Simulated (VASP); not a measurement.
Here is a VASP 6.6.1 calculation.

Contents of INCAR:

```
PREC = Accurate
ENCUT = 520
EDIFF = 1E-6
ISMEAR = 0
SIGMA = 0.02
LREAL = Auto
LASPH = True
NELM = 100
ALGO = Normal
ISIF = 2
LWAVE = False
LCHARG = False
LDIPOL = True
IDIPOL = 3
DIPOL = 0.5 0.5 0.500
GGA = PE
NBANDS = 153
```

KPOINTS

```
Automatic mesh
0
Gamma
  8 4 1
```

POSCAR

```
Ga2O3
1.0
    3.0371000000      0.0000000000      0.0000000000
    0.0000000000      5.7981000000      0.0000000000
    0.0000000000      0.0000000000     29.9705507545
O Ga
18 12
Direct
    0.5000000000      0.2819711018      0.2319276962
    0.5000000000      0.7142248557      0.2325552968
    0.0000000000      0.0007630276      0.2974518306
    0.0000000000      0.4934854706      0.3046499737
    0.5000000000      0.7782822464      0.3674440606
    0.5000000000      0.2219431213      0.3697419805
    0.0000000000      0.0214534183      0.4309990301
    0.0000000000      0.4694129289      0.4334862023
    0.5000000000      0.7530241962      0.4982350842
    0.5000000000      0.2398672405      0.5017649179
    0.0000000000      0.5234785464      0.5665137903
    0.0000000000      0.9714380804      0.5690009663
    0.5000000000      0.7709483914      0.6302580132
    0.5000000000      0.2146092293      0.6325559407
    0.0000000000      0.4994060151      0.6953500262
    0.0000000000      0.9921284494      0.7025481705
    0.5000000000      0.2786667213      0.7674446983
    0.5000000000      0.7109204553      0.7680723046
    0.0000000000      0.4976532978      0.2412783509
    0.5000000000      0.9989228204      0.2618279955
    0.5000000000      0.5000156990      0.3388360184
    0.0000000000      0.9854266808      0.3628689013
    0.5000000000      0.2586591462      0.4371119583
    0.0000000000      0.7461662843      0.4634579447
    0.0000000000      0.2467251922      0.5365420561
    0.5000000000      0.7342323221      0.5628880439
    0.0000000000      0.0074648038      0.6371311019
    0.5000000000      0.4928758062      0.6611639836
    0.5000000000      0.9939687410      0.7381720098
    0.0000000000      0.4952382793      0.7587216528
```

Potentials or basis: VASP PAW PBE potentials, release 64 (O, Ga_d).

The run is started by

```sh
$ cat potpaw_PBE.64/O/POTCAR potpaw_PBE.64/Ga_d/POTCAR > POTCAR
$ mpirun -np 1 vasp_std > vasp.out
```

Problem. Estimate the band gap on the k mesh.

Solution. 2.31 eV (least direct gap 2.32 eV).

Problem. Predict the largest force.

Solution. 0.284 eV/Å.

Forces in eV/Å, atoms in the order of the input:
```
O    0.000 -0.085 -0.240
O    0.000  0.083 -0.232
O    0.000  0.010  0.077
O    0.000 -0.008 -0.039
O    0.000 -0.081  0.127
O    0.000  0.027 -0.048
O    0.000 -0.029  0.038
O    0.000  0.080 -0.118
O    0.000  0.011  0.054
O    0.000 -0.011 -0.054
O    0.000 -0.080  0.118
O    0.000  0.029 -0.038
O    0.000 -0.027  0.048
O    0.000  0.081 -0.127
O    0.000  0.008  0.039
O    0.000 -0.010 -0.077
O    0.000 -0.083  0.232
O    0.000  0.085  0.240
Ga   0.000  0.003 -0.284
Ga   0.000 -0.003 -0.155
Ga   0.000 -0.003  0.056
Ga   0.000  0.007 -0.027
Ga   0.000 -0.004  0.014
Ga   0.000  0.006 -0.050
Ga   0.000 -0.006  0.050
Ga   0.000  0.004 -0.014
Ga   0.000 -0.007  0.027
Ga   0.000  0.003 -0.056
Ga   0.000  0.003  0.155
Ga   0.000 -0.003  0.284
```

Time and hardware: the PBE single point behind this (30 atoms in its input) took 30 min on one MPI rank of AMD EPYC 9R45 (Zen 5). The host was shared, so the time is rough.
